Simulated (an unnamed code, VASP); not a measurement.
One calculation of CaO, two programs

File POSCAR:

```
CaO
1.0
    0.0000000000      2.3208250000      2.3208250000
    2.3208250000      0.0000000000      2.3208250000
    2.3208250000      2.3208250000      0.0000000000
Ca O
1 1
Direct
    0.0000000000      0.0000000000      0.0000000000
    0.5250000000      0.5000000000      0.4850000000
```

The input INCAR.step1:

```
SYSTEM = CaO
  ALGO = Normal
  EDIFF = 1E-5
  ENCUT = 520
  GGA = PE
  GGA_COMPAT = .FALSE.
  ISIF = 2
  ISMEAR = 0
  LASPH = .TRUE.
  LCHARG = .FALSE.
  LREAL = .FALSE.
  LWAVE = .TRUE.
  NBANDS = 15
  NELM = 120
  PREC = Accurate
  SIGMA = 0.01
```

INCAR.step2

```
SYSTEM = CaO
  AEXX = 1.0
  AGGAC = 0.0
  ALDAC = 0.0
  ALGO = Normal
  EDIFF = 1E-6
  ENCUT = 520
  GGA = PE
  GGA_COMPAT = .FALSE.
  ISIF = 2
  ISMEAR = 0
  ISTART = 1
  LASPH = .TRUE.
  LCHARG = .FALSE.
  LHFCALC = .TRUE.
  LREAL = .FALSE.
  LWAVE = .FALSE.
  NBANDS = 15
  NELM = 120
  PREC = Accurate
  PRECFOCK = Normal
  SIGMA = 0.01
```

The input KPOINTS:

```
k-points
0
G
  3 3 3
  0 0 0
```

Input for the unnamed code:

```yaml
crystal:
  lattice:
    - [0.0, 2.320825, 2.320825]
    - [2.320825, 0.0, 2.320825]
    - [2.320825, 2.320825, 0.0]
  atoms:
    - { symbol: Ca, position: [0, 0, 0] }
    - { symbol: O, position: [0.525, 0.5, 0.485] }
basis:
  precision: f64
  xc_grid: 2
kpoints:
  mp_grid: { grid: [3, 3, 3], shift: [0, 0, 0] }
hamiltonian:
  xc: hf
  dispersion: none
  pseudopotentials: { kind: all_electron, nuclear_model: gaussian }
magnetization:
  spin_polarized: false
scf:
  lower_state_search: "off"
  max_iter: 200
  occupations: { method: fixed }
  convergence: { dr2_threshold: "1e-10 eV" }
  exx: { energy_threshold: "3e-8 eV" }
output:
  forces: true
  stress: true
  eigenvalues: true
```

Alike in both runs: task single point; functional HF; k mesh 3 × 3 × 3; no spin polarisation.

```csv
,VASP,unnamed code
version,VASP 6.6.1,unnamed-code-dev
potentials or method,"VASP PAW PBE potentials, release 64 (Ca_sv, O), cutoff 520 eV",all-electron datasets in plane waves (scalar-relativistic
occupations,"gaussian, width 0.01 eV",fixed
```

```csv
,VASP,unnamed code,unnamed code less VASP
gap on the k mesh at the Fermi level (eV),15.01,14.84,-0.169
rms of the force components (eV/Å),0.283,0.272,-0.0107
```

VASP's potentials were made for PBE, not for HF. Atom by atom the forces differ by 0.011 eV/Å (rms over components). The unnamed code ran all-electron here, and VASP with PAW potentials.

The k mesh is coarse, so the values compare programs but aren't converged.
